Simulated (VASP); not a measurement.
# YGa11O17 (a cell with a defect) in VASP: notebook, part 2 of 2

VASP 6.6.1. Earlier steps stand in the parts before.

## 5. Single point, PBE

INCAR reads:

```
  PREC = Accurate
  ENCUT = 520
  EDIFF = 1E-6
  ISMEAR = -1
  SIGMA = 0.01
  LREAL = F
  LASPH = T
  NELM = 120
  ALGO = Normal
  ISIF = 2
  LWAVE = F
  LCHARG = F
  GGA = PE
  NELECT = 254.0
  NBANDS = 148
  GGA_COMPAT = F
```

KPOINTS reads:

```
Automatic mesh
0
Gamma
  1 1 1
```

POSCAR reads:

```
YGa11O17
1.0
    0.0000000000      9.2496621800      0.0000000000
   -1.3977182400      0.0000000000      5.7085775500
    6.2279771500     -1.5416103600      0.0067278600
Ga O Y
11 17 1
Direct
    0.1104067489      0.6724755498      0.6611785775
    0.2111558974      0.3064189781      0.3004790453
    0.2943025502      0.1955430269      0.8150832355
    0.0341798916      0.7869379458      0.1388078503
    0.5512307421      0.3271899095      0.3130867611
    0.6451472310      0.1917456050      0.8418728622
    0.3355828670      0.8283943781      0.3227380724
    0.7754613466      0.6656504551      0.6950770455
    0.8875791846      0.3271287545      0.2978863285
    0.9668060360      0.2089802130      0.7992175635
    0.7835845960      0.8466957905      0.3043821406
    0.1923559402      0.7327721126      0.0085180264
    0.1561162464      0.2299911345      0.9776892626
    0.2480309049      0.4078612819      0.6326166354
    0.0631531203      0.5726217260      0.3371583061
    0.0445818784      0.0972579299      0.3044146268
    0.2853792958      0.8943957889      0.6315598425
    0.4896491131      0.3272452436      0.9724937164
    0.6219396896      0.3965067936      0.6431065470
    0.3950792789      0.5509436816      0.3768157830
    0.3850358877      0.1014876697      0.2718796923
    0.6141500290      0.8822392167      0.7092160961
    0.8328443763      0.7347246046      0.0232605983
    0.8412352060      0.2645682678      0.9830699292
    0.9423745853      0.4490195748      0.6437315937
    0.7213626189      0.5762877571      0.3632327347
    0.7050426595      0.1162144821      0.2498190930
    0.9205730389      0.9025314371      0.6142692455
    0.4575945210      0.6406932913      0.7627230901
```

Potentials or basis: VASP PAW PBE potentials, release 64 (Ga_d, O, Y_sv).

The run is started by

```console
$ cat potpaw_PBE.64/Ga_d/POTCAR potpaw_PBE.64/O/POTCAR potpaw_PBE.64/Y_sv/POTCAR > POTCAR
$ mpirun -np 1 vasp_gam > vasp.out
```

OUTCAR:

```text
PREC = Accurate
   ENCUT = 520
   EDIFF = 1E-6
   ISMEAR = -1
   LREAL = F
   LASPH = T
   NELM = 120
   ISIF = 2
   GGA = PE
   NELECT = 254.0

 ion  position               nearest neighbor table
   1  0.110  0.672  0.661-  15 1.96  25 2.00  14 2.01  12 2.12  17 2.15  28 2.22  29 3.13
   2  0.211  0.306  0.300-  13 1.95  16 1.98  14 2.02  21 2.03  15 2.09  20 2.12  29 3.45
   3  0.294  0.196  0.815-  13 1.82  17 1.88  14 1.88  18 1.91  29 3.14  29 3.57
   4  0.034  0.787  0.139-  23 1.83  12 1.85  16 1.88  15 1.96   7 2.74  11 2.76
   5  0.551  0.327  0.313-  27 1.94  21 1.96  19 2.00  20 2.00  26 2.06  18 2.12  29 3.35
   6  0.645  0.192  0.842-  22 1.81  24 1.82  18 1.92  19 1.92  29 3.23  29 3.55
   7  0.336  0.828  0.323-  21 1.79  20 1.80  12 2.08  17 2.09   4 2.74  29 3.22
   8  0.775  0.666  0.695-  22 1.97  23 1.99  26 2.01  19 2.04  25 2.04  28 2.16  29 3.08
   9  0.888  0.327  0.298-  24 1.91  16 1.98  27 2.01  15 2.10  25 2.10  26 2.17
  10  0.967  0.209  0.799-  24 1.82  13 1.83  25 1.89  28 1.90
  11  0.784  0.847  0.304-  27 1.81  26 1.84  23 1.93  28 2.04   4 2.76
  12  0.192  0.733  0.009-   4 1.85   7 2.08   1 2.12
  13  0.156  0.230  0.978-   3 1.82  10 1.83   2 1.95
[... 245 lines left out ...]
      1     -36.8192      2.00000
      2     -17.3691      2.00000
      3     -17.2114      2.00000
      4     -17.1626      2.00000
      5     -15.1062      2.00000
      6     -14.4919      2.00000
[... 131 lines left out ...]
    138       9.8476      0.00000
    139      10.1017      0.00000
 [bands above 139 left out]

------------------------ aborting loop because EDIFF is reached ----------------------------------------

  FORCE on cell =-STRESS in cart. coord.  units (eV):
  Direction    XX          YY          ZZ          XY          YZ          ZX
  --------------------------------------------------------------------------------------
  -------------------------------------------------------------------------------------
  Total      -24.5813062     -8.9566196     -3.5985935      1.5275842      2.3548245     -6.0043761
  in kB     -119.7291493    -43.6253644    -17.5278130      7.4404653     11.4697377    -29.2457546
  external PRESSURE =     -60.2941089 kB  Pullay stress =       0.0000000 kB

 VOLUME and BASIS-vectors are now :
 -----------------------------------------------------------------------------
  energy-cutoff  :      520.00
  volume of cell :      328.94
      direct lattice vectors                 reciprocal lattice vectors
     0.000000000  9.249662180  0.000000000     0.026753887  0.108112056  0.006550563
    -1.397718240  0.000000000  5.708577550    -0.000189185  0.000000000  0.175128666
     6.227977150 -1.541610360  0.006727860     0.160523321  0.000000000  0.039303377

 POSITION                                       TOTAL-FORCE (eV/Angst)
 -----------------------------------------------------------------------------------
      3.17787      0.00195      3.84333         0.018869      0.004637      0.039576
      1.44309      1.48990      1.75124         0.000868      0.008296      0.000482
      4.80301      1.46566      1.12176         0.002514     -0.007009     -0.001636
     -0.23543      0.10216      4.49323         0.013202     -0.005425      0.001595
      1.49258      4.61604      1.86990        -0.012265     -0.000018     -0.001538
      4.97516      4.66955      1.10026         0.004539      0.010513     -0.018086
[... 21 lines left out ...]
      2.56417      7.56803      5.15630         0.001344      0.012383     -0.004879
      3.85471      3.05677      3.66258         0.012676     -0.002570      0.013896
 -----------------------------------------------------------------------------------
    total drift:                                0.004393      0.001466      0.001080

  FREE ENERGIE OF THE ION-ELECTRON SYSTEM (eV)
  ---------------------------------------------------
  free  energy   TOTEN  =      -183.4177972977 eV

  energy  without entropy=     -183.4177972977  energy(sigma->0) =     -183.41779730
```

Run time: 2.4 min. Hardware: 1 thread of Intel Xeon 8481C, shared host; peak memory 0.39 GiB.

Results:

```yaml
Free_energy: -183.4178 eV
Largest_force: 0.051 eV/Å
```

Forces in eV/Å, atoms in the order of the input:
```
Ga   0.019  0.005  0.040
Ga   0.001  0.008  0.000
Ga   0.003 -0.007 -0.002
Ga   0.013 -0.005  0.002
Ga  -0.012  0.000 -0.002
Ga   0.005  0.011 -0.018
Ga   0.001  0.018  0.010
Ga   0.024 -0.001  0.009
Ga  -0.002 -0.009  0.012
Ga   0.008 -0.007  0.010
Ga  -0.013 -0.011  0.008
O   -0.033  0.037 -0.012
O    0.005  0.004 -0.006
O    0.007  0.013 -0.001
O   -0.019  0.006  0.016
O    0.020 -0.002 -0.023
O    0.001  0.014 -0.015
O    0.011 -0.004  0.024
O    0.014 -0.018 -0.005
O    0.009 -0.006  0.008
O   -0.008  0.009 -0.015
O   -0.010 -0.027 -0.002
O   -0.025 -0.018 -0.013
O   -0.004  0.011  0.008
O    0.003 -0.011 -0.018
O   -0.018 -0.005 -0.010
O   -0.013 -0.015 -0.013
O    0.001  0.012 -0.005
Y    0.013 -0.003  0.014
```

Levels at points of the mesh, in eV from the Fermi level:
```
           k point  band 125  band 126  band 127  band 128  band 129  band 130
(0.00, 0.00, 0.00)     -0.61     -0.35     -0.27      1.12      3.71      4.11
```

Caveat: the k points lie up to 1.10 Å⁻¹ apart, too coarse for converged energies, forces and pressures; the cell carries a net charge on a neutralising background, which shifts energy and pressure; the cell is charged against a uniform background, so pressure and absolute levels hang on convention.

## 6. Single point, PBE

INCAR reads:

```
SYSTEM = YGa11O17
PREC = Accurate
ENCUT = 520
EDIFF = 1E-6
ISMEAR = -1
SIGMA = 0.01
LREAL = .False.
LASPH = .True.
NELM = 120
ALGO = Normal
ISIF = 2
LWAVE = .False.
LCHARG = .False.
GGA = PE
NBANDS = 148
GGA_COMPAT = .False.
```

KPOINTS reads:

```
Automatic mesh
0
Gamma
  1 1 1
  0 0 0
```

POSCAR reads:

```
YGa11O17
1.0
    0.0000000000      9.2496621800      0.0000000000
   -1.3977182400      0.0000000000      5.7085775500
    6.2279771500     -1.5416103600      0.0067278600
Ga O Y
11 17 1
Direct
    0.1097764575      0.6609500613      0.7020536285
    0.2016687058      0.2971918749      0.3154249698
    0.3105892115      0.2069744968      0.8452961375
    0.0149997218      0.7795960539      0.1817024368
    0.5498520049      0.3284841067      0.3005417622
    0.6541257931      0.2036449949      0.8265263664
    0.3656363081      0.8126460689      0.1562005142
    0.7897412088      0.6837269322      0.6832461812
    0.8781754951      0.3116025775      0.3129556450
    0.9782907853      0.2006299490      0.8209709214
    0.6673870409      0.7856560969      0.1654676683
    0.1593817866      0.7270718748      0.0228629004
    0.1669873373      0.2568761735      1.0027621108
    0.2519990067      0.4040034976      0.6487506232
    0.0732774655      0.5741268157      0.3719680510
    0.0367132161      0.0956268389      0.3198303926
    0.3301743644      0.8942751050      0.8359585304
    0.5067848036      0.3405762260      0.9694318810
    0.6345030604      0.4004922639      0.6282611911
    0.4065586390      0.5766995654      0.3289022185
    0.3802458556      0.1211399741      0.3290888040
    0.6258439378      0.8970678795      0.6864652896
    0.8200433868      0.7325938642      0.0056650507
    0.8464820018      0.2684697091      0.9961333929
    0.9386594707      0.4209195980      0.6441621257
    0.7379802121      0.5793776507      0.3566884811
    0.6958973236      0.1118198487      0.2513016031
    0.9583412662      0.8871192690      0.6865268899
    0.4590184853      0.6366118841      0.6844212719
```

Potentials or basis: VASP PAW PBE potentials, release 64 (Ga_d, O, Y_sv).

The run is started by

```console
$ cat potpaw_PBE.64/Ga_d/POTCAR potpaw_PBE.64/O/POTCAR potpaw_PBE.64/Y_sv/POTCAR > POTCAR
$ mpirun -np 1 vasp_gam > vasp.out
```

Wall time 2.4 min (1 thread of Intel Xeon 8481C, shared host); peak memory 0.37 GiB.

Results (log left out):

| Property | Result |
| --- | --- |
| Free energy | -174.1939 eV |
| Pressure | 7.9 GPa |
| Largest force | 0.765 eV/Å |

Forces in eV/Å, atoms in the order of the input:
```
Ga   0.052  0.078  0.080
Ga  -0.015  0.067  0.007
Ga   0.045 -0.101  0.133
Ga   0.033  0.031  0.010
Ga   0.061  0.006 -0.015
Ga   0.044 -0.002 -0.037
Ga  -0.097  0.215 -0.062
Ga   0.058  0.012 -0.019
Ga   0.032  0.037  0.023
Ga  -0.006 -0.045  0.015
Ga  -0.003 -0.092 -0.023
O    0.055  0.055 -0.031
O    0.012 -0.062  0.088
O    0.001  0.066 -0.046
O    0.053  0.019  0.030
O    0.019  0.039 -0.004
O   -0.591 -0.482 -0.060
O    0.060 -0.023 -0.028
O    0.075  0.012 -0.028
O    0.074 -0.065 -0.018
O   -0.152  0.107 -0.024
O    0.038 -0.013 -0.002
O    0.040  0.012 -0.005
O    0.037 -0.010  0.022
O    0.033  0.034  0.004
O    0.020  0.001 -0.010
O    0.004  0.032 -0.028
O    0.026  0.027  0.025
Y   -0.005  0.047  0.002
```

Stress tensor (GPa, compression positive):
```
 5.50 -0.71  0.31
-0.71  8.33 -0.55
 0.31 -0.55  9.88
```

Levels at points of the mesh, in eV from the Fermi level:
```tsv
k point	band 125	band 126	band 127	band 128	band 129	band 130	band 131	band 132
(0.00, 0.00, 0.00)	-1.07	-0.72	-0.66	-0.28	2.26	3.54	4.30	4.42
```

Caveat: the k points lie up to 1.10 Å⁻¹ apart, too coarse for converged energies, forces and pressures.

## 7. Single point, PBE

INCAR reads:

```
PREC     = Accurate       # precision mode
ENCUT    = 520            # plane-wave cutoff, eV
EDIFF    = 1E-6           # SCF threshold, eV
ISMEAR   = -1             # smearing method
SIGMA    = 0.01           # smearing width, eV
LREAL    = F              # projectors in reciprocal space
LASPH    = T              # aspherical terms in the spheres
NELM     = 120            # most SCF steps
ALGO     = Normal         # electronic algorithm
ISIF     = 2              # what is computed and relaxed
LWAVE    = F              # write WAVECAR
LCHARG   = F              # write CHGCAR
GGA      = PE             # functional
NBANDS   = 148            # bands
NELECT   = 254.0        
GGA_COMPAT= F
```

KPOINTS reads:

```
Automatic mesh
0
Gamma
  1 1 1
```

POSCAR reads:

```
YGa11O17
1.0
    0.0000000000      9.2496621800      0.0000000000
   -1.3977182400      0.0000000000      5.7085775500
    6.2279771500     -1.5416103600      0.0067278600
Ga O Y
11 17 1
Direct
    0.1039276488      0.6603388270      0.6900554578
    0.1911738680      0.2952067963      0.3230016545
    0.3150831508      0.2515731961      0.8614775417
    0.0191006291      0.7743861818      0.1811017709
    0.5705833922      0.2872206252      0.3217645888
    0.6513124730      0.2185525005      0.8350504010
    0.3401029001      0.8764139647      0.0881285803
    0.7858390551      0.6781967519      0.7062048984
    0.8730115039      0.2719630540      0.3242956216
    0.9756344530      0.1889612397      0.8276196985
    0.6820627096      0.7527719920      0.2073031279
    0.1526177278      0.7351267860      0.0059057888
    0.1651417472      0.2640634135      1.0102062191
    0.2712752145      0.4265470528      0.6534128976
    0.1221472584      0.6107633548      0.3861591049
    0.0409282284      0.0893800023      0.3329922396
    0.3158661058      0.9166844393      0.7953181975
    0.5157771317      0.2868167066      1.0099181148
    0.6019283554      0.4247517601      0.6393768292
    0.4821222857      0.7109961237      0.2322417401
    0.3768388527      0.1559626357      0.3154344940
    0.6306666708      0.9034462608      0.7107695181
    0.8192363958      0.7148410277      0.0260940815
    0.8447818059      0.2547801870      1.0099116877
    0.9460220053      0.4097234478      0.6495266182
    0.7426908215      0.5357834535      0.3756923395
    0.7131633173      0.0692665484      0.3180114619
    0.9464774444      0.8765960970      0.6843484251
    0.4308428350      0.6968826005      0.5707062560
```

Potentials or basis: VASP PAW PBE potentials, release 64 (Ga_d, O, Y_sv).

The run is started by

```console
$ cat potpaw_PBE.64/Ga_d/POTCAR potpaw_PBE.64/O/POTCAR potpaw_PBE.64/Y_sv/POTCAR > POTCAR
$ mpirun -np 1 vasp_gam > vasp.out
```

OUTCAR:

```text
PREC = Accurate
   ENCUT = 520
   EDIFF = 1E-6
   ISMEAR = -1
   LREAL = F
   LASPH = T
   NELM = 120
   ISIF = 2
   GGA = PE
   NELECT = 254.0

 ion  position               nearest neighbor table
   1  0.104  0.660  0.690-  12 1.91  28 1.93  15 1.95  25 2.00  14 2.09  17 2.34  29 3.31
   2  0.191  0.295  0.323-  16 1.86  21 1.91  13 1.93  15 1.95  14 2.03  29 3.10
   3  0.315  0.252  0.861-  14 1.84  13 1.86  18 1.86  17 1.92   7 2.89
   4  0.019  0.774  0.181-  12 1.84  23 1.87  16 1.87  15 1.88
   5  0.571  0.287  0.322-  27 1.84  21 1.94  18 1.94  19 1.96  26 2.07   9 2.80  29 3.04
   6  0.651  0.219  0.835-  22 1.83  24 1.85  18 1.86  19 1.92  29 3.52
   7  0.340  0.876  0.088-  12 1.83  20 1.83  21 1.90  17 1.91   3 2.89  29 3.41  29 3.55
   8  0.786  0.678  0.706-  28 1.94  22 1.95  23 1.96  26 2.03  19 2.16  25 2.19  29 3.20
   9  0.873  0.272  0.324-  16 1.88  27 1.89  24 1.95  26 1.98  25 2.00   5 2.80
  10  0.976  0.189  0.828-  28 1.84  13 1.85  24 1.86  25 1.90
  11  0.682  0.753  0.207-  27 1.83  26 1.86  23 1.90  20 1.91
  12  0.153  0.735  0.006-   7 1.83   4 1.84   1 1.91
  13  0.165  0.264  0.010-  10 1.85   3 1.86   2 1.93
  14  0.271  0.427  0.653-   3 1.84   2 2.03   1 2.09  29 2.40
[... 245 lines left out ...]
      2     -17.4386      2.00000
      3     -17.3729      2.00000
      4     -17.1204      2.00000
      5     -15.2496      2.00000
      6     -14.6701      2.00000
[... 131 lines left out ...]
    138      10.1390      0.00000
    139      10.2770      0.00000
 [bands above 139 left out]

------------------------ aborting loop because EDIFF is reached ----------------------------------------

  FORCE on cell =-STRESS in cart. coord.  units (eV):
  Direction    XX          YY          ZZ          XY          YZ          ZX
  --------------------------------------------------------------------------------------
  -------------------------------------------------------------------------------------
  Total       -9.6924363     -4.1777220      1.9579791      4.6815001     -1.7481763     -0.4768842
  in kB      -47.2093366    -20.3485974      9.5368069     22.8023694     -8.5149123     -2.3227788
  external PRESSURE =     -19.3403757 kB  Pullay stress =       0.0000000 kB

 VOLUME and BASIS-vectors are now :
 -----------------------------------------------------------------------------
  energy-cutoff  :      520.00
  volume of cell :      328.94
      direct lattice vectors                 reciprocal lattice vectors
     0.000000000  9.249662180  0.000000000     0.026753887  0.108112056  0.006550563
    -1.397718240  0.000000000  5.708577550    -0.000189185  0.000000000  0.175128666
     6.227977150 -1.541610360  0.006727860     0.160523321  0.000000000  0.039303377

 POSITION                                       TOTAL-FORCE (eV/Angst)
 -----------------------------------------------------------------------------------
      3.37468     -0.10250      3.77424        -0.006154     -0.013366     -0.015846
      1.59903      1.27035      1.68738         0.003361     -0.014403     -0.015646
      5.01363      1.58635      1.44192         0.035455     -0.020613      0.103171
      0.04552     -0.10251      4.42186         0.003286     -0.036442     -0.010265
      1.60249      4.78167      1.64179         0.004842      0.025452     -0.032335
      4.89520      4.73710      1.25324        -0.022994     -0.002018     -0.015845
[... 21 lines left out ...]
      3.03687      7.69960      5.00872        -0.010463      0.014066      0.005444
      2.58030      3.10534      3.98205        -0.061024     -0.052974      0.029917
 -----------------------------------------------------------------------------------
    total drift:                               -0.000503      0.000025     -0.002596

  FREE ENERGIE OF THE ION-ELECTRON SYSTEM (eV)
  ---------------------------------------------------
  free  energy   TOTEN  =      -184.3697449250 eV

  energy  without entropy=     -184.3697449250  energy(sigma->0) =     -184.36974492
```

OSZICAR:

```text
N       E                     dE             d eps       ncg     rms          rms(c)
DAV:   1     0.629635977763E+04    0.62964E+04   -0.10581E+05   352   0.351E+03
DAV:   2     0.167287690815E+04   -0.46235E+04   -0.43184E+04   296   0.111E+03
DAV:   3     0.640076111047E+02   -0.16089E+04   -0.15154E+04   376   0.386E+02
[... 12 lines left out ...]
DAV:  16    -0.184369734630E+03   -0.24254E-05   -0.23102E-04   352   0.111E-01    0.165E-02
DAV:  17    -0.184369741015E+03   -0.63843E-05   -0.72666E-05   400   0.731E-02    0.715E-03
DAV:  18    -0.184369743135E+03   -0.21201E-05   -0.17870E-05   384   0.429E-02    0.612E-03
DAV:  19    -0.184369744575E+03   -0.14399E-05   -0.14312E-05   328   0.198E-02    0.256E-03
DAV:  20    -0.184369744925E+03   -0.35026E-06   -0.37806E-06   272   0.160E-02
   1 F= -.18436974E+03 E0= -.18436974E+03  d E =-.164507E-15
```

Run time: 1.7 min. Hardware: 1 thread of Intel Xeon 8481C, shared host; peak memory 0.37 GiB.

What came out:

| Property | Result |
| --- | --- |
| Free energy | -184.3697 eV |
| Largest force | 0.131 eV/Å |

Forces on the atoms (eV/Å):
```
Ga  -0.006 -0.013 -0.016
Ga   0.003 -0.014 -0.016
Ga   0.035 -0.021  0.103
Ga   0.003 -0.036 -0.010
Ga   0.005  0.025 -0.032
Ga  -0.023 -0.002 -0.016
Ga  -0.055 -0.016  0.024
Ga   0.020 -0.010  0.001
Ga  -0.008 -0.006 -0.077
Ga   0.029  0.023 -0.034
Ga  -0.053 -0.047  0.010
O   -0.015 -0.013 -0.003
O   -0.010  0.001 -0.029
O    0.014  0.029  0.044
O    0.017  0.045  0.024
O    0.008  0.000 -0.011
O    0.053  0.114 -0.037
O    0.027  0.058 -0.001
O    0.006 -0.058  0.057
O   -0.055 -0.003  0.002
O    0.037  0.020  0.016
O   -0.035 -0.010  0.036
O   -0.013 -0.028 -0.003
O    0.014  0.017  0.004
O    0.013 -0.012 -0.010
O    0.002  0.010 -0.019
O    0.056 -0.014 -0.045
O   -0.010  0.014  0.005
Y   -0.061 -0.053  0.030
```

Caveat: the k points lie up to 1.10 Å⁻¹ apart, too coarse for converged energies, forces and pressures; the cell carries a net charge on a neutralising background, which shifts energy and pressure; the cell is charged against a uniform background, so pressure and absolute levels hang on convention.

## 8. Summary

| cell | pressure (GPa) | largest force (eV/Å) |
| --- | --- | --- |
| as given, atomic positions A | 6.9 | 0.05 |
| as given, atomic positions B | 7.6 | 0.53 |
| as given, atomic positions C | 7.9 | 0.77 |

Alike in all rows: task single point; level PBE; potentials or basis VASP PAW PBE potentials, release 64 (Ga_d, O, Y_sv); no spin polarisation; k mesh 1 × 1 × 1; cutoff (eV) 520; smearing fermi-dirac 0.01 eV.

Caveats: all runs use coarse meshes.

Total energies depend on the potentials used, so only differences within one code and one set of settings carry meaning.
